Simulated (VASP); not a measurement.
Set up this calculation in VASP 6.6.1, as the native input.

- Task: single point
- Functional: LDA
- Potentials or basis: VASP PAW LDA potentials, release 64 (Mg, O)
- Cutoff: 520 eV
- k mesh: 9 × 9 × 1
- Occupations: fermi-dirac, width 0.02 eV
- Spin: no spin polarisation
- Dipole correction: yes
- Further INCAR settings: ALGO = Normal; EDIFF = 1e-06; NBANDS = 11; NELMDL = -8

The structure of MgO lies in POSCAR:

```
MgO
1.0
    3.1240000000      0.0000000000      0.0000000000
   -1.5620000000      2.7054633614      0.0000000000
    0.0000000000      0.0000000000     28.0000000000
Mg O
1 1
Direct
    0.3333333333      0.6666666667      0.5076607143
    0.6666666667      0.3333333333      0.4923392857
```

The input as run:

INCAR

```
SYSTEM = MgO
ALGO = Normal
DIPOL = 0.5 0.5 0.500
EDIFF = 1E-6
ENCUT = 520
GGA_COMPAT = .False.
IDIPOL = 3
ISIF = 2
ISMEAR = -1
LASPH = .True.
LCHARG = .False.
LDIPOL = .True.
LREAL = .False.
LWAVE = .False.
NBANDS = 11
NELM = 120
NELMDL = -8
PREC = Accurate
SIGMA = 0.02
```

KPOINTS

```
k-points
0
Gamma
  9 9 1
  0 0 0
```

Potentials or basis: VASP PAW LDA potentials, release 64 (Mg, O).

Launch:

```bash
$ cat potpaw_LDA.64/Mg/POTCAR potpaw_LDA.64/O/POTCAR > POTCAR
$ mpirun -np 1 vasp_std > vasp.out
```

Results of the run:

```
Largest force          : 1.898 eV/Å
Band gap on the k mesh : 2.18 eV
```

It took 38 s on 1 thread of Intel Xeon 8481C (shared host), peak memory 0.26 GiB.
